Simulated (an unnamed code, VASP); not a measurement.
**One calculation of SiW6, two programs**

INCAR

```
  PREC = Accurate
  ENCUT = 520
  EDIFF = 1E-7
  ISMEAR = 0
  SIGMA = 0.1
  LREAL = F
  LASPH = T
  NELM = 100
  ALGO = Normal
  ISIF = 2
  LWAVE = F
  LCHARG = F
  LDIPOL = T
  IDIPOL = 3
  DIPOL = 0.5 0.5 0.318
  GGA = PE
  IVDW = 12
  NBANDS = 53
```

KPOINTS

```
Automatic mesh
0
Gamma
  6 6 1
```

The input POSCAR:

```
SiW6
1.0
    4.4682526324      0.0000000000      0.0000000000
   -2.2341263162      3.8696202902      0.0000000000
    0.0000000000      0.0000000000     21.7259061349
W Si
6 1
Direct
    0.6666666667      0.3333333333      0.1841119986
    0.3333333333      0.6666666667      0.2260931360
    0.0000000000      0.0000000000      0.2680742733
    0.6666666667      0.3333333333      0.3070897866
    0.3333333333      0.6666666667      0.3466976876
    0.0000000000      0.0000000000      0.3832248047
    0.2222222222      0.4444444444      0.5121032037
```

Input for the unnamed code:

```yaml
crystal:
  lattice:
    - [4.4682526324, 0.0, 0.0]
    - [-2.2341263162, 3.8696202902, 0.0]
    - [0.0, 0.0, 21.7259061349]
  atoms:
    - { symbol: W, position: [0.6666666667, 0.3333333333, 0.1841119986] }
    - { symbol: W, position: [0.3333333333, 0.6666666667, 0.226093136] }
    - { symbol: W, position: [0.0, 0.0, 0.2680742733] }
    - { symbol: W, position: [0.6666666667, 0.3333333333, 0.3070897866] }
    - { symbol: W, position: [0.3333333333, 0.6666666667, 0.3466976876] }
    - { symbol: W, position: [0.0, 0.0, 0.3832248047] }
    - { symbol: Si, position: [0.2222222222, 0.4444444444, 0.5121032037] }
basis:
  ecutwfc: 420
kpoints:
  mp_grid: { grid: [6, 6, 1] }
hamiltonian:
  xc: pbe
  pseudopotentials: { kind: paw, paw: { folder: soft_1 } }
  dispersion: d3bj
scf:
  occupations: { method: gaussian, width: 0.1 }
output:
  forces: true
  eigenvalues: true
efield:
  axis: 3
  dipole_correction: true
  ramp_width: 0.04
```

Alike in both runs: task single point; functional PBE; dispersion D3(BJ); k mesh 6 × 6 × 1; occupations gaussian, width 0.1 eV; no spin polarisation.

```csv
,VASP,unnamed code
version,VASP 6.6.1,unnamed code
potentials or method,"VASP PAW PBE potentials, release 64 (W_sv, Si)","scalar-relativistic, plane waves, PAW"
plane-wave cutoff (eV),520,420
valence electrons in the cell,88,88
```

The unnamed code gave:

| Quantity | Value |
| --- | --- |
| gap on the k mesh at the Fermi level (eV) | none |
| rms of the force components (eV/Å) | 0.863 |

Q: Which values does VASP return?

A: gap on the k mesh at the Fermi level (eV): none; rms of the force components (eV/Å): 0.872.

Atom by atom the forces differ by 0.022 eV/Å (rms over components). A gap of «none» marks a metal or a gap that the smearing closes. The unnamed code's warnings: dispersion switch in reach, vacuum below fermi.

Neither program's run includes spin-orbit coupling.

How long it took:

|  | unnamed code | VASP |
| --- | --- | --- |
| wall time | 67 s | not given |
| run on | 1 thread | 1 core |
| processor | Arm Neoverse N1 | Intel Xeon 8259CL |
| launch command | `dft run input.yaml --threads 1 --pin off --max-ram 3072MiB --backend cpu --events-out ev --progress --plain --runs-dir out` | `mpirun -np 1 vasp_std > vasp.out` |

Each run was timed once on a host shared with other jobs, which can slow it. A run may also have computed things that aren't shown. The unnamed code was a development build.
